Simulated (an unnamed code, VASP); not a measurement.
## Two plane-wave programs on AsSe3

```
CELL_PARAMETERS angstrom
5.10267 0.00000 0.00000
0.00000 5.10267 0.00000
0.00000 0.00000 5.10267
ATOMIC_POSITIONS crystal
As 0.00000 0.00000 0.00000
Se 0.50000 0.00000 0.00000
Se 0.00000 0.50000 0.00000
Se 0.00000 0.00000 0.50000
```

Change from the starting cell: species swapped into the NbF3 type (Pm-3m, No. 221).

Alike in both runs: functional PBE; k mesh 4 × 4 × 4; occupations gaussian, width 0.2 eV; no spin polarisation.

The unnamed code relaxed the structure, and its values are those at the end. VASP's run is a single point on that final structure, the one shown.

|  | VASP | unnamed code |
| --- | --- | --- |
| version | VASP 6.6.1 | unnamed code |
| potentials or method | VASP PAW PBE potentials, release 64 (As, Se), cutoff 500 eV | scalar-relativistic, plane waves, PAW |
| valence electrons in the cell | 23 | 63 |

```tsv
	VASP	unnamed code	unnamed code less VASP
gap on the k mesh at the Fermi level (eV)	none	none	-
pressure (GPa)	0.1	0.1	-0.04
```

A gap of «none» marks a metal or a gap that the smearing closes. VASP's potentials hold 23 valence electrons a cell and the unnamed code's 63, so a difference there can come from the potentials and not from the codes.

How long it took:

- unnamed code: 12 s of wall time on 1 thread of an Intel Xeon Platinum 8375C (Ice Lake), started by `dft run input.yaml --threads 1 --pin off --max-ram 2560MiB --backend cpu --events-out ev --progress --plain --runs-dir out`.

Each run was timed once on a host shared with other jobs, which can slow it. The unnamed code's time covers its whole relaxation, of 3 steps. The unnamed code was a development build.
